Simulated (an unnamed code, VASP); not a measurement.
**Two plane-wave programs on BaS**

INCAR

```
  ALGO = Normal
  EDIFF = 1E-6
  ENCUT = 520
  GGA = PE
  ISIF = 2
  ISMEAR = -1
  LASPH = True
  LCHARG = False
  LREAL = False
  LWAVE = False
  NBANDS = 15
  NELM = 100
  PREC = Accurate
  SIGMA = 0.02
```

Contents of KPOINTS:

```
k-points
0
Gamma
  6 6 6
```

File POSCAR:

```
BaS
1.0
    3.9656395498      0.0000000000      0.0000000000
    0.0000000000      3.8337582655      0.0000000000
    0.0000000000      0.0000000000      3.8337582655
Ba S
1 1
Direct
    0.0000000000      0.0000000000      0.0000000000
    0.5000000000      0.5000000000      0.5000000000
```

Input for the unnamed code:

```yaml
crystal:
  lattice:
    - [3.9656395498, 0.0, 0.0]
    - [0.0, 3.8337582655, 0.0]
    - [0.0, 0.0, 3.8337582655]
  atoms:
    - { symbol: Ba, position: [0.0, 0.0, 0.0] }
    - { symbol: S, position: [0.5, 0.5, 0.5] }
kpoints:
  mp_grid: { grid: [6, 6, 6] }
  band_path:
    path:
      - [0.0, 0.0, 0.0]
      - [0.0, 0.5, 0.0]
      - [0.5, 0.5, 0.0]
      - [0.5, 0.5, 0.5]
      - [0.5, 0.0, 0.5]
    npoints: 1
hamiltonian:
  xc: pbe
scf:
  occupations: { method: fermi_dirac, width: 0.02 }
  n_extra_bands: 4
output:
  forces: true
  stress: true
  eigenvalues: true
```

Change from the starting cell: uniaxial_x strain +3.4%.

Alike in both runs: task single point; functional PBE; k mesh 6 × 6 × 6; occupations fermi-dirac, width 0.02 eV; no spin polarisation.

```csv
,VASP,unnamed code
version,VASP 6.6.1,unnamed code
potentials or method,"VASP PAW PBE potentials, release 64 (Ba_sv, S)","plane waves, PAW"
plane-wave cutoff (eV),520,420
valence electrons in the cell,16,16
```

The unnamed code gave:

* gap on the k mesh at the Fermi level (eV): 1.50
* pressure (GPa): -1.2
* traceless stress, the component that is largest in VASP (GPa): -2.42

Task: What did VASP give for the same quantities?

Result: gap on the k mesh at the Fermi level (eV): 1.38; pressure (GPa): -0.4; traceless stress, the component that is largest in VASP (GPa): -2.44.

Neither program's run includes spin-orbit coupling.

Cost of the runs:

|  | unnamed code | VASP |
| --- | --- | --- |
| wall time | 2.2 s | not given |
| run on | 4 threads | 1 core |
| processor | not recorded | Intel Xeon 6975P-C (Granite Rapids) |
| launch command | `dft run input.yaml --threads 4 --pin off --max-ram 3686MiB --backend cpu --events-out ev --progress --plain --runs-dir out` | `mpirun -np 1 vasp_std > vasp.out` |

Each run was timed once on a host shared with other jobs, which can slow it. A time includes anything else that the run computed. The unnamed code was a development build.
